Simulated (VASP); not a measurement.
Runs of VASP 6.6.1 on CsCl. The structure is that of space group R-3m (No. 166), or close to it. The cells are those of the table. 

```csv
cell,gap on the mesh (eV),pressure (GPa)
"a = 4.552 Å, angles 75.3°, 2 atoms",4.39,-1.4
"a = 5.312 Å, angles 52.2°, 2 atoms",(c),-0.9
"a = 5.099 Å, angles 56.6°, 2 atoms",4.72,-0.7
"a = 6.253 Å, angles 38.9°, 2 atoms",2.33,-2.1
"a = 4.731 Å, angles 67.3°, 2 atoms",4.63,-0.9
"a = 6.824 Å, angles 33.6°, 2 atoms",0.67,(d)
"a = 5.701 Å, angles 45.7°, 2 atoms",(a),-1.5
"a = 4.851 Å, angles 63.2°, 2 atoms",(b),-0.7
```

Alike in all rows: task single point; level PBEsol; potentials or basis VASP PAW PBE potentials, release 64 (Cs_sv, Cl); no spin polarisation; k mesh 6 × 6 × 6; cutoff (eV) 500; smearing gaussian 0.05 eV.

Task: Fill in the values left out.

Result: (a) 3.77; (b) 4.73; (c) 4.51; (d) -2.2.

Caveats: the PAW data sets were made with another functional, which shifts forces and pressure a little; spin-orbit coupling is left out, which moves the levels of the heavy elements.

A k mesh can miss the band edges, and the runs leave out spin-orbit coupling on Cs.

Cost: 8 timed runs behind this (PBEsol single point; inputs of 2 atoms) needed 58 s to 3.6 min of wall time each (median 68 s), on one MPI rank of AMD EPYC 7R13. Launch command: `mpirun -np 1 vasp_std > vasp.out`. The hosts were shared, so the times are rough.
